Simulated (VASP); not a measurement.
Input of a VASP 6.6.1 run:

INCAR

```
SYSTEM = Li4Br3Cl
  PREC = Accurate
  ENCUT = 600
  EDIFF = 1E-6
  ISMEAR = -1
  SIGMA = 0.05
  LREAL = Auto
  LASPH = .True.
  NELM = 60
  ALGO = Normal
  ISIF = 8
  LWAVE = .False.
  LCHARG = .False.
  GGA = PS
  IBRION = 2
  NSW = 100
  EDIFFG = -0.03
  ISYM = 0
  LUSENCCL = .False.
```

File KPOINTS:

```
Automatic mesh
0
Gamma
  1 1 1
  0.25 0.25 0.25
```

File POSCAR:

```
Li4Br3Cl
1.0
   10.6501480000      0.0000000000      0.0000000000
    0.0000000000     10.6501480000      0.0000000000
    0.0000000000      0.0000000000     10.6501480000
Br Cl Li
24 8 32
Direct
    0.2513730000      0.9980040000      0.0000690000
    0.2498130000      0.9986020000      0.5014980000
    0.2507450000      0.5014470000      0.9972420000
    0.2475790000      0.5025670000      0.5042880000
    0.7491440000      0.9976740000      0.0006410000
    0.7543690000      0.9980610000      0.4992800000
    0.7516360000      0.4987210000      0.9982780000
    0.7505940000      0.5003850000      0.4986640000
    0.0018830000      0.2507600000      0.0019620000
    0.9987700000      0.2536150000      0.4980350000
    0.9982990000      0.7499740000      0.0023330000
    0.9988650000      0.7484240000      0.4985640000
    0.9989750000      0.9994290000      0.7487260000
    0.5011670000      0.0011920000      0.2494850000
    0.4977780000      0.0011720000      0.7504920000
    0.4991540000      0.5049840000      0.2481400000
    0.4990810000      0.4979050000      0.7494990000
    0.2499540000      0.2484010000      0.2497010000
    0.2498590000      0.7492540000      0.2504480000
    0.2484770000      0.7484390000      0.7522270000
    0.7489710000      0.2489730000      0.2511440000
    0.7483600000      0.2499340000      0.7524170000
    0.7503840000      0.7499610000      0.2509700000
    0.7525810000      0.7532920000      0.7516050000
    0.5022200000      0.2485480000      0.9996120000
    0.4999680000      0.2486070000      0.5023900000
    0.4994290000      0.7508100000      0.9990170000
    0.4997610000      0.7500280000      0.5012910000
    0.0022150000      0.9997740000      0.2518770000
    0.9999610000      0.4999630000      0.2515890000
    0.0001960000      0.5020950000      0.7509410000
    0.2516150000      0.2464100000      0.7498680000
    0.0012130000      0.0000210000      0.0012620000
    0.9977630000      0.0026030000      0.5008800000
    0.0012900000      0.4979420000      0.0004060000
    0.0030850000      0.5017910000      0.5000340000
    0.4991330000      0.0011560000      0.9993280000
    0.5025630000      0.9997000000      0.4991290000
    0.4975930000      0.5022820000      0.0009920000
    0.5015320000      0.5015390000      0.4976740000
    0.2521980000      0.2523620000      0.0000780000
    0.2492470000      0.2476710000      0.4993480000
    0.2482280000      0.7516120000      0.0008460000
    0.2518910000      0.7493650000      0.5017330000
    0.7523460000      0.2490620000      0.0033150000
    0.7494450000      0.2508590000      0.5019330000
    0.7504230000      0.7507590000      0.0026340000
    0.7490740000      0.7499500000      0.5006150000
    0.2499990000      0.9974840000      0.2485430000
    0.2457860000      0.9999610000      0.7499710000
    0.2507830000      0.4989680000      0.2486100000
    0.2479210000      0.4977760000      0.7503610000
    0.7504240000      0.0040150000      0.2500050000
    0.7484580000      0.0015300000      0.7490860000
    0.7504470000      0.5025230000      0.2507260000
    0.7494920000      0.5045040000      0.7472690000
    0.0011880000      0.2492830000      0.2525050000
    0.0008420000      0.2459250000      0.7518840000
    0.0023040000      0.7478470000      0.2506190000
    0.0004520000      0.7492020000      0.7490050000
    0.4984700000      0.2489870000      0.2529170000
    0.4996760000      0.2513100000      0.7501060000
    0.4970790000      0.7490030000      0.2479910000
    0.5025950000      0.7487910000      0.7521310000
```

Potentials or basis: VASP PAW PBE potentials, release 64 (Br, Cl, Li_sv).

Launch:

```sh
$ cat potpaw_PBE.64/Br/POTCAR potpaw_PBE.64/Cl/POTCAR potpaw_PBE.64/Li_sv/POTCAR > POTCAR
$ mpirun -np 1 vasp_std > vasp.out
```

Q: Predict the relaxed cell.

A: a = 10.662 Å, b = 10.662 Å, c = 10.662 Å, α = 90.00°, β = 90.00°, γ = 90.00°.

Q: Predict the relaxed volume.

A: 18.94 Å³/atom.

Q: Predict the space group after relaxing (to 0.1 Å).

A: Pm (No. 6).

Q: Predict the band gap on the k mesh.

A: 5.71 eV.

Forces on the atoms (eV/Å):
```
Br  -0.010 -0.003  0.003
Br  -0.003 -0.002  0.000
Br   0.004  0.001  0.012
Br   0.002  0.008 -0.008
Br   0.005 -0.002 -0.005
Br   0.004 -0.005  0.008
Br  -0.003 -0.003 -0.001
Br  -0.014 -0.010  0.002
Br   0.005 -0.005 -0.002
Br  -0.004  0.002 -0.008
Br   0.001  0.002  0.001
Br  -0.004 -0.004  0.000
Br   0.002  0.014 -0.001
Br   0.004  0.009  0.012
Br   0.005 -0.010 -0.004
Br  -0.011 -0.004  0.005
Br   0.007  0.011 -0.005
Br   0.011  0.015 -0.007
Br   0.003  0.004 -0.005
Br  -0.003 -0.001  0.005
Br  -0.015 -0.002  0.000
Br   0.003 -0.012 -0.008
Br  -0.008 -0.006 -0.001
Br  -0.002 -0.001 -0.003
Cl   0.006  0.008  0.009
Cl  -0.001  0.009 -0.004
Cl  -0.006 -0.004  0.000
Cl   0.000 -0.004 -0.002
Cl   0.010  0.000 -0.002
Cl   0.006 -0.009  0.003
Cl  -0.003 -0.006  0.003
Cl  -0.001 -0.006  0.001
Li  -0.001  0.000 -0.014
Li  -0.009 -0.006  0.016
Li   0.004  0.004  0.010
Li   0.002 -0.001 -0.008
Li  -0.003 -0.002 -0.001
Li   0.004  0.001  0.004
Li  -0.006 -0.007  0.012
Li   0.002 -0.005 -0.002
Li  -0.005  0.003  0.012
Li   0.006  0.005 -0.009
Li   0.019 -0.001 -0.004
Li   0.005  0.001 -0.006
Li  -0.023  0.000 -0.007
Li  -0.011  0.000 -0.001
Li  -0.014  0.007 -0.006
Li  -0.008  0.005  0.005
Li  -0.006  0.001 -0.001
Li  -0.006 -0.007  0.004
Li  -0.004  0.005 -0.001
Li   0.009  0.019  0.002
Li   0.005  0.003  0.002
Li   0.020 -0.006  0.001
Li   0.005 -0.006  0.008
Li   0.010 -0.004  0.000
Li  -0.002  0.010  0.001
Li  -0.010 -0.008 -0.006
Li   0.008 -0.008  0.000
Li   0.002  0.017 -0.003
Li   0.000  0.005 -0.004
Li   0.015  0.001  0.001
Li  -0.004 -0.010  0.003
Li   0.001  0.000 -0.004
```

Caveat: the cutoff is under 1.25 times the usual one of these potentials, so pressure, stress and relaxed cells hold a basis-set (Pulay) error; the PAW data sets were made with another functional, which shifts forces and pressure a little; a shifted mesh leaves out Γ, where band edges can lie. A k mesh can miss the band edges.

Timing: the PBEsol cell relaxation behind this (64 atoms in its input) took 26 min of wall time on one NVIDIA H100 GPU, with one MPI rank of AMD EPYC 7R13 (Zen 3). The host and GPU were shared with other jobs, which can slow a run.
